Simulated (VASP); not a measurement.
Wanted: the native input for a VASP 6.6.1 run.

```yaml
Task: relaxation of cell and atoms
Functional: LDA
Potentials_or_basis: VASP PAW LDA potentials, release 64 (Na_pv, Cl)
Cutoff: 500 eV
k_mesh: 12 × 12 × 12
Occupations: gaussian, width 0.02 eV
Spin: no spin polarisation
Target_pressure: 7.2 GPa
Dipole_correction: no
Further_INCAR_settings: ALGO = Normal; EDIFF = 1e-07; IBRION = 2; EDIFFG = -0.004; NSW = 70; ISIF = 3
```

The structure of NaCl lies in POSCAR:

```
NaCl
1.0
    0.0000000000      2.4841686400      2.4841686400
    2.4841686400      0.0000000000      2.4841686400
    2.4841686400      2.4841686400      0.0000000000
Na Cl
1 1
Direct
    0.0000000000      0.0000000000      0.0000000000
    0.5000000000      0.5000000000      0.5000000000
```

These files were run (other wordings do the same):

INCAR

```
SYSTEM = NaCl
ALGO = Normal
EDIFF = 1E-7
EDIFFG = -0.004
ENCUT = 500
GGA = CA
GGA_COMPAT = .False.
IBRION = 2
ISIF = 3
ISMEAR = 0
LASPH = .True.
LCHARG = .False.
LREAL = .False.
LWAVE = .False.
NELM = 120
NELMIN = 4
NSW = 70
PREC = Accurate
PSTRESS = 72.0
SIGMA = 0.02
```

KPOINTS

```
k-points
0
Gamma
  12 12 12
  0 0 0
```

Potentials or basis: VASP PAW LDA potentials, release 64 (Na_pv, Cl).

Command:

```bash
$ cat potpaw_LDA.64/Na_pv/POTCAR potpaw_LDA.64/Cl/POTCAR > POTCAR
$ mpirun -np 1 vasp_std > vasp.out
```

Results of the run:

- Relaxed volume: 17.42 Å³/atom
- Relaxed cell: a = 3.666 Å, b = 3.666 Å, c = 3.666 Å, α = 60.00°, β = 60.00°, γ = 60.00°
- Space group after relaxing (to 0.1 Å): Fm-3m (No. 225)
- Energy change on relaxing (the run minimises the enthalpy): -158.4 meV/atom
- Ionic steps: 3
- Pressure after relaxing: 7.2 GPa
- Band gap on the k mesh: 5.85 eV

Caveat: the cell is relaxed towards a set pressure, so the run minimises the enthalpy, not the energy.

Wall time 39 s on 1 thread of Intel(R) Xeon(R) Processor (Emerald Rapids) (shared host), peak memory 0.15 GiB.
